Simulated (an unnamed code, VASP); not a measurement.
**One calculation of Zn, two programs**

```xyz
2
Lattice="3.2755 0.0000 0.0000 0.0000 5.2771 0.0000 -1.6312 0.0000 2.9021" Properties=species:S:1:pos:R:3 pbc="T T T"
Zn    0.8223    1.3193    2.3339
Zn    0.8220    3.9579    0.5681
```

Alike in both runs: task single point; functional PBE; k mesh 14 × 8 × 14; occupations gaussian, width 0.1 eV; no spin polarisation.

|  | VASP | unnamed code |
| --- | --- | --- |
| version | VASP 6.6.1 | unnamed code |
| potentials or method | VASP PAW PBE potentials, release 64 (Zn) | scalar-relativistic, plane waves, PAW |
| plane-wave cutoff (eV) | 520 | 420 |
| valence electrons in the cell | 24 | 24 |

|  | VASP | unnamed code | unnamed code less VASP |
| --- | --- | --- | --- |
| gap on the k mesh at the Fermi level (eV) | none | none | - |
| pressure (GPa) | -6.9 | -7.2 | -0.26 |
| traceless stress, the component that is largest in VASP (GPa) | -0.29 | -0.29 | -0.004 |
| rms of the force components (eV/Å) | 0.009 | 0.009 | +0.0001 |

Atom by atom the forces differ by 0.000 eV/Å (rms over components). A gap of «none» marks a metal or a gap that the smearing closes. The functional is the same, so the differences come from potentials, cutoffs and numerics.

Run times:

|  | VASP | unnamed code |
| --- | --- | --- |
| wall time | not given | 9.2 s |
| run on | 1 core | 1 thread |
| processor | AMD EPYC 9R45 (Zen 5) | not recorded |
| launch command | `mpirun -np 1 vasp_std > vasp.out` | `dft run input.yaml --threads 1 --pin off --max-ram 1331MiB --backend cpu --events-out ev --progress --plain --runs-dir out` |

Each time is that of a single run on a host shared with other jobs, which can slow it. A time includes anything else that the run computed. The unnamed code was a development build. These times show the scale of the cost.
